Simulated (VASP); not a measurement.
Crystal: WS2.

```xyz
6
Lattice="3.1800 0.0000 0.0000 -1.5900 2.7540 0.0000 0.0000 0.0000 12.5000" Properties=species:S:1:pos:R:3 pbc="T T T"
W     0.0000    1.8360    3.1250
W     1.5900    0.9180    9.3750
S     0.0000    1.8360    7.8125
S     1.5900    0.9180    1.5625
S     0.0000    1.8360   10.9375
S     1.5900    0.9180    4.6875
```

| Property | Result |
| --- | --- |
| Program | VASP 6.6.1 |
| Task | relaxation of cell and atoms |
| Functional | PBE |
| Potentials or basis | VASP PAW PBE potentials, release 64 (W_sv, S) |
| Cutoff | 600 eV |
| k mesh | 12 × 12 × 2 |
| Occupations | fermi-dirac, width 0.02 eV |
| Spin | no spin polarisation |

At the start: pressure 2.3 GPa; volume 18.24 Å³/atom.

Q: Where does the relaxation end?

A: Over 12 steps the energy falls by 12.7 meV/atom and the volume is 20.63 Å³/atom (+13.1 %); space group P6_3/mmc (No. 194, to 0.1 Å) before and after.

The path:
| step | energy change (eV) | largest force (eV/Å) | pressure (GPa) | volume (Å³) |
| --- | --- | --- | --- | --- |
| 1 | 0.0000 | 0.1309 | 2.28 | 109.47 |
| 2 | 0.0318 | 0.7263 | -4.01 | 113.63 |
| 3 | -0.0117 | 0.1746 | 0.03 | 110.87 |
| 4 | -0.0179 | 0.1683 | 0.03 | 111.30 |
| 5 | -0.0336 | 0.1469 | 0.11 | 112.59 |
| 6 | -0.0538 | 0.0950 | 0.44 | 115.16 |
| 7 | -0.0644 | 0.0657 | 1.60 | 120.22 |
| 8 | -0.0684 | 0.0105 | 1.11 | 121.00 |
| 9 | -0.0728 | 0.1282 | -0.11 | 123.02 |
| 10 | -0.0741 | 0.0992 | -0.08 | 123.20 |
| 11 | -0.0758 | 0.0319 | -0.03 | 123.62 |
| 12 | -0.0760 | 0.0035 | 0.00 | 123.79 |

Final structure:
```
CELL_PARAMETERS angstrom
3.18856 0.00000 0.00000
-1.59428 2.76137 0.00000
0.00000 0.00000 14.05984
ATOMIC_POSITIONS crystal
W 0.33333 0.66667 0.25000
W 0.66667 0.33333 0.75000
S 0.33333 0.66667 0.63828
S 0.66667 0.33333 0.13828
S 0.33333 0.66667 0.86172
S 0.66667 0.33333 0.36172
```

Caveat: this functional lacks dispersion, which binds layers or chains, so the pressure and a relaxed spacing across them are unreliable.

Timing: the PBE cell relaxation behind this (6 atoms in its input) took 61 min on one MPI rank of Intel Xeon 8259CL. Launch command: `mpirun -np 1 vasp_std > vasp.out`. The host was shared with other jobs, which can slow a run.
